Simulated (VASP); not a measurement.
Wanted: the native input for a VASP 6.6.1 run.

```yaml
Task: single point
Functional: PBEsol
Potentials_or_basis: VASP PAW PBE potentials, release 64 (Li_sv, H)
Cutoff: 750 eV
k_mesh: 10 × 10 × 10
Occupations: gaussian, width 0.01 eV
Spin: no spin polarisation
Dipole_correction: no
Further_INCAR_settings: ALGO = Normal; EDIFF = 1e-06; NBANDS = 9
```

The structure of LiH lies in POSCAR:

```
LiH
1.0
    2.0003243532      2.0003243532      0.0000000000
   -2.0003243532      2.0003243532      0.0000000000
    0.0000000000      2.0003243532      1.9875005432
Li H
1 1
Direct
    0.0000000000      0.0000000000      0.0000000000
    0.5000000000      0.5000000000      0.0000000000
```

This cell differs from its parent crystal: in-plane strain +0.005, then relaxed in part.

These files were run (other wordings do the same):

INCAR

```
PREC = Accurate ; ENCUT = 750
EDIFF = 1E-6 ; ISMEAR = 0
SIGMA = 0.01 ; LREAL = F
LASPH = T ; NELM = 120
ALGO = Normal ; ISIF = 2
LWAVE = F ; LCHARG = F
GGA = PS ; NBANDS = 9
GGA_COMPAT = F
```

KPOINTS

```
regular mesh
0
Gamma
  10 10 10
```

Potentials or basis: VASP PAW PBE potentials, release 64 (Li_sv, H).

Launch:

```sh
$ cat potpaw_PBE.64/Li_sv/POTCAR potpaw_PBE.64/H/POTCAR > POTCAR
$ mpirun -np 1 vasp_std > vasp.out
```

It gave:

| Quantity | Value |
| --- | --- |
| Pressure | -0.4 GPa |
| Band gap on the k mesh | 2.68 eV (least direct gap 2.73 eV) |

Caveat: the cell differs from its parent crystal (in-plane strain +0.005, then relaxed in part); the PAW data sets were made with another functional, which shifts forces and pressure a little.

It took 11 s on 1 thread of Intel(R) Xeon(R) Platinum 8488C (Sapphire Rapids), with other jobs on the host, peak memory 0.16 GiB.
